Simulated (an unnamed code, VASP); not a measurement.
# Two plane-wave programs on BeZn15O16

```
Be Zn O
1.0
     6.49862    0.00000    0.00000
    -3.24931    5.62797    0.00000
     0.00000    0.00000   10.41142
Be Zn O
1 15 16
Direct
  0.16667 0.33333 0.25000
  0.16667 0.33333 0.75000
  0.16667 0.83333 0.25000
  0.16667 0.83333 0.75000
  0.66667 0.33333 0.25000
  0.66667 0.33333 0.75000
  0.66667 0.83333 0.25000
  0.66667 0.83333 0.75000
  0.33333 0.16667 0.00000
  0.33333 0.16667 0.50000
  0.33333 0.66667 0.00000
  0.33333 0.66667 0.50000
  0.83333 0.16667 0.00000
  0.83333 0.16667 0.50000
  0.83333 0.66667 0.00000
  0.83333 0.66667 0.50000
  0.33333 0.16667 0.18951
  0.33333 0.16667 0.68951
  0.33333 0.66667 0.18951
  0.33333 0.66667 0.68951
  0.83333 0.16667 0.18951
  0.83333 0.16667 0.68951
  0.83333 0.66667 0.18951
  0.83333 0.66667 0.68951
  0.16667 0.33333 0.43950
  0.16667 0.33333 0.93951
  0.16667 0.83333 0.43950
  0.16667 0.83333 0.93951
  0.66667 0.33333 0.43950
  0.66667 0.33333 0.93951
  0.66667 0.83333 0.43950
  0.66667 0.83333 0.93951
```

Alike in both runs: task relaxation of the atoms; functional PBE; k mesh 3 × 3 × 2; occupations fermi-dirac, width 0.01 eV; no spin polarisation.

```csv
,VASP,unnamed code
version,VASP 6.6.1,unnamed code
potentials or method,"VASP PAW PBE potentials, release 64 (Be, Zn, O)","plane-wave PAW, scalar-relativistic"
plane-wave cutoff (eV),520,420
valence electrons in the cell,278,278
```

|  | VASP | unnamed code | unnamed code less VASP |
| --- | --- | --- | --- |
| gap on the k mesh at the Fermi level, each at its own relaxed structure (eV) | 0.90 | 0.91 | +0.018 |

The unnamed code's warnings: stress scf threshold loose.

Cost of the runs:

- unnamed code: 242 s of wall time on 1 thread of an Arm Neoverse V2, started by `dft run input.yaml --threads 1 --pin off --max-ram 3072MiB --backend cpu --events-out ev --progress --plain --runs-dir out`.

Each run was timed once on a shared host, so it is rough. The unnamed code's time covers its whole relaxation, of 6 steps. The unnamed code was a development build. These times show the scale of the cost.
